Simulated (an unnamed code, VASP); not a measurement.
**Y3N in VASP and in the unnamed code**

```xyz
4
Lattice="0.0000 3.6067 3.6067 3.6067 0.0000 3.6067 3.6067 3.6067 0.0000" Properties=species:S:1:pos:R:3 pbc="T T T"
Y     1.8034    1.8034    1.8034
Y     5.4101    5.4101    5.4101
Y     3.6067    3.6067    3.6067
N     0.0000    0.0000    0.0000
```

Alike in both runs: functional PBE; k mesh 12 × 12 × 12; occupations gaussian, width 0.1 eV; no spin polarisation.

The unnamed code relaxed the structure, and its values are those at the end. VASP's run is a single point on that final structure, the one shown.

```csv
,VASP,unnamed code
version,VASP 6.6.1,unnamed code
potentials or method,"VASP PAW PBE potentials, release 64 (Y_sv, N)","scalar-relativistic, plane waves, PAW"
plane-wave cutoff (eV),520,420
valence electrons in the cell,38,38
```

The unnamed code gave:

| Property | Result |
| --- | --- |
| gap on the k mesh at the Fermi level (eV) | none |
| pressure (GPa) | 0.0 |

Which values does VASP return?

gap on the k mesh at the Fermi level (eV): none; pressure (GPa): -0.1.

A gap of «none» marks a metal or a gap that the smearing closes.

How long it took:

- unnamed code: 60 s of wall time on 1 thread of an Arm Neoverse N1, started by `dft run input.yaml --threads 1 --pin off --max-ram 2048MiB --backend cpu --events-out ev --progress --plain --runs-dir out`.

Each run was timed once on a shared host, so it is rough. The unnamed code's time covers its whole relaxation, of 4 steps. The unnamed code was a development build. These times show the scale of the cost.
